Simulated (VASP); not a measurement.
# BeS2 (I4mm) in VASP: single point with PBE

Aim: the single point of BeS2 with PBE.

Everything below comes from runs of VASP 6.6.1. Logs are shortened: lines on timing, memory, paths and dates and some standing lists are left out, and cuts for length are marked.

## Step 1: The cell of the first run

The structure is tetragonal, space group I4mm (No. 107). Conventional cell: a = 3.945 Å, b = 3.945 Å, c = 7.906 Å, α = 90.00°, β = 90.00°, γ = 90.00°. Be (site symmetry 4mm) has 4 S at 2.09 Å within 2.8 Å. S (site symmetry 2mm) has 2 Be at 2.09 Å and 4 S at 2.79 Å within 2.8 Å.

The cell was generated, and may not be a known phase.

## Step 2: Single point, PBE

File INCAR:

```
PREC = Accurate
ENCUT = 600
EDIFF = 1E-6
ISMEAR = 0
SIGMA = 0.2
LREAL = F
LASPH = T
NELM = 120
ALGO = Normal
ISIF = 2
LWAVE = F
LCHARG = T
GGA = PE
LELF = T
LVHAR = T
NBANDS = 14
GGA_COMPAT = F
```

File KPOINTS:

```
regular mesh
0
Gamma
  6 6 6
```

File POSCAR:

```
BeS2
1.0
   -1.9724103112      1.9724103112      3.9528016787
    1.9724103112     -1.9724103112      3.9528016787
    1.9724103112      1.9724103112     -3.9528016787
Be S
1 2
Direct
    0.7125027851      0.7125027851      0.0000000000
    0.8017201674      0.3017201674      0.5000000000
    0.3017201674      0.8017201674      0.5000000000
```

Potentials or basis: VASP PAW PBE potentials, release 64 (Be, S).

Command:

```console
> cat potpaw_PBE.64/Be/POTCAR potpaw_PBE.64/S/POTCAR > POTCAR
> mpirun -np 1 vasp_std > vasp.out
```

OUTCAR:

```text
PREC = Accurate
   ENCUT = 600
   EDIFF = 1E-6
   ISMEAR = 0
   LREAL = F
   LASPH = T
   NELM = 120
   ISIF = 2
   GGA = PE

 ion  position               nearest neighbor table
   1  0.713  0.713  0.000-   2 2.09   3 2.09   3 2.09   2 2.09
   2  0.802  0.302  0.500-   1 2.09   1 2.09   3 2.79   3 2.79   3 2.79   3 2.79
   3  0.302  0.802  0.500-   1 2.09   1 2.09   2 2.79   2 2.79   2 2.79   2 2.79

  LATTYP: Found a body centered tetragonal cell.
 ALAT       =     3.9448206224
 C/A-ratio  =     2.0040463469

  Lattice vectors:

 A1 = (  -1.9724103112,   1.9724103112,   3.9528016787)
 A2 = (   1.9724103112,  -1.9724103112,   3.9528016787)
 A3 = (   1.9724103112,   1.9724103112,  -3.9528016787)

Analysis of symmetry for initial positions (statically):
=====================================================================
 Subroutine PRICEL returns:
 Original cell was already a primitive cell.

 Routine SETGRP: Setting up the symmetry group for a
 body centered tetragonal supercell.

 Subroutine GETGRP returns: Found  8 space group operations
 (whereof  8 operations were pure point group operations)
 out of a pool of 16 trial point group operations.

The static configuration has the point symmetry C_4v.

Analysis of symmetry for dynamics (positions and initial velocities):
=====================================================================
 Subroutine PRICEL returns:
 Original cell was already a primitive cell.

 Routine SETGRP: Setting up the symmetry group for a
 body centered tetragonal supercell.

 Subroutine GETGRP returns: Found  8 space group operations
 (whereof  8 operations were pure point group operations)
 out of a pool of 16 trial point group operations.

The dynamic configuration has the point symmetry C_4v.

 Subroutine INISYM returns: Found  8 space group operations
 (whereof  8 operations are pure point group operations),
 and found     1 'primitive' translations

----------------------------------------------------------------------------------------

                                     Primitive cell

  volume of cell :      61.5120

  direct lattice vectors                    reciprocal lattice vectors
    -1.972410311  1.972410311  3.952801679     0.000000000  0.253496951  0.126492559
     1.972410311 -1.972410311  3.952801679     0.253496951  0.000000000  0.126492559
     1.972410311  1.972410311 -3.952801679     0.253496951  0.253496951  0.000000000

[... 96 lines left out ...]
   NELECT =      14.0000    total number of electrons
   NUPDOWN=      -1.0000    fix difference up-down
   EMIN   =  10.00;   EMAX   =-10.00  energy-range for DOS
   EFERMI =   0.00;   METHOD = LEGACY
   ISMEAR =     0;   SIGMA  =   0.20  broadening in eV -4-tet -1-fermi 0-gaus
   EFERMI_NEDOS =   21; number of points for ismear=-14 and -15
   IALGO  =     38    algorithm
   IMIX   =      4    mixing-type and parameters
     AMIX     =   0.40;   BMIX     =  1.00
     AMIX_MAG =   1.60;   BMIX_MAG =  1.00
  volume/ion in A,a.u.               =      20.50       138.37
  Fermi-wavevector in a.u.,A,eV,Ry     =   0.999534  1.888846 13.593154  0.999069
  Thomas-Fermi vector in A             =   2.131831
   LORBIT       =      0    0 simple, 1 ext, 2 COOP (PROOUT), +10 PAW based schemes
   GGA     = PE    functional components
   LHFCALC =     F    Hartree Fock is set to
   AEXX    =    0.0000 exact exchange contribution
   IVDW    =     0    specifies the selected vdW correction
   LEPSILON=     F    determine dielectric tensor
   LRPA    =     F    only Hartree local field effects (RPA)
 non-spin polarized calculation
 Gauss-broadening in eV      SIGMA  =   0.20
  energy-cutoff  :      600.00
  volume of cell :       61.51
 maximum number of plane-waves:      2087
 NGX is ok and might be reduce to    40

 number of electron      14.0000000 magnetization

 Free energy of the ion-electron system (eV)
  ---------------------------------------------------
  ext. energy  EPLUGINS =         0.00000000
  ---------------------------------------------------
  free energy    TOTEN  =       -11.42765979 eV

  energy without entropy =      -11.39879752  energy(sigma->0) =      -11.41322865

 E-fermi :   2.9672     XC(G=0):  -8.5017

 val. band max:        2.9479576153   @ k =  -0.3333   0.5000   0.3333
 cond. band min:       3.0418140679   @ k =   0.1667  -0.0000   0.0000
 fundamental gap:      0.0938564526
 Fermi energy:         2.9672339128

 k-point     1 :       0.0000    0.0000    0.0000
  band No.  band energies     occupation
      1     -11.8187      2.00000
      2      -7.3932      2.00000
      3      -2.3652      2.00000
      4      -2.3652      2.00000
      5      -0.1849      2.00000
      6       2.1809      2.00000
      7       3.5671      0.00002
      8       3.5671      0.00002
      9       4.6863      0.00000
     10       5.6190      0.00000
     11       8.7378      0.00000
     12       8.7378      0.00000
     13      10.3948      0.00000
     14      11.5449      0.00000
[... 377 lines left out ...]
      1     -11.5420      2.00000
      2      -7.9586      2.00000
      3      -2.2561      2.00000
      4      -2.0354      2.00000
      5      -1.0894      2.00000
      6       2.2162      2.00000
      7       2.9000      1.36549
      8       3.1014      0.34269
      9       5.7970      0.00000
     10       6.9070      0.00000
     11       9.5583      0.00000
     12       9.6911      0.00000
     13      11.6609      0.00000
     14      12.3623      0.00000

 [... further k-points ...]

------------------------ aborting loop because EDIFF is reached ----------------------------------------

  FORCE on cell =-STRESS in cart. coord.  units (eV):
  Direction    XX          YY          ZZ          XY          YZ          ZX
  --------------------------------------------------------------------------------------
  -------------------------------------------------------------------------------------
  Total        0.2558372      0.2558372      0.1708452      0.0000000     -0.0000000      0.0000000
  in kB        6.6636884      6.6636884      4.4499372      0.0000000     -0.0000000      0.0000000
  external PRESSURE =       5.9257714 kB  Pullay stress =       0.0000000 kB

 VOLUME and BASIS-vectors are now :
 -----------------------------------------------------------------------------
  energy-cutoff  :      600.00
  volume of cell :       61.51
      direct lattice vectors                 reciprocal lattice vectors
    -1.972410311  1.972410311  3.952801679     0.000000000  0.253496951  0.126492559
     1.972410311 -1.972410311  3.952801679     0.253496951  0.000000000  0.126492559
     1.972410311  1.972410311 -3.952801679     0.253496951  0.253496951  0.000000000

 POSITION                                       TOTAL-FORCE (eV/Angst)
 -----------------------------------------------------------------------------------
      0.00000      0.00000      5.63276        -0.000000     -0.000000     -0.021485
      0.00000      1.97241      2.38528        -0.000000      0.000000      0.010742
      1.97241      0.00000      2.38528         0.000000     -0.000000      0.010742
 -----------------------------------------------------------------------------------
    total drift:                                0.000000      0.000000      0.000219

  FREE ENERGIE OF THE ION-ELECTRON SYSTEM (eV)
  ---------------------------------------------------
  free  energy   TOTEN  =       -11.4276597860 eV

  energy  without entropy=      -11.3987975184  energy(sigma->0) =      -11.41322865
```

stdout:

```text
POSCAR found type information on POSCAR BeS
 POSCAR found :  2 types and       3 ions
 scaLAPACK will be used
 LDA part: xc-table for (Slater+PW92), standard interpolation
 POSCAR, INCAR and KPOINTS ok, starting setup
 FFT: planning ... GRIDC
 FFT: planning ... GRID_SOFT
 FFT: planning ... GRID
 WAVECAR not read
 entering main loop
```

It took 44 s on 1 thread of Intel Xeon 8481C, shared host; peak memory 0.23 GiB.

Results:

```yaml
Free_energy: -11.4277 eV
Pressure: 0.6 GPa
Largest_force: 0.021 eV/Å
Band_gap_on_the_k_mesh: zero (bands 7 and 8 overlap by 3.22 eV)
```

Forces in eV/Å, atoms in the order of the input:
```
Be   0.000  0.000 -0.021
S    0.000  0.000  0.011
S    0.000  0.000  0.011
```

The gap in the log of VASP goes by the Fermi energy; the results here count the filled bands.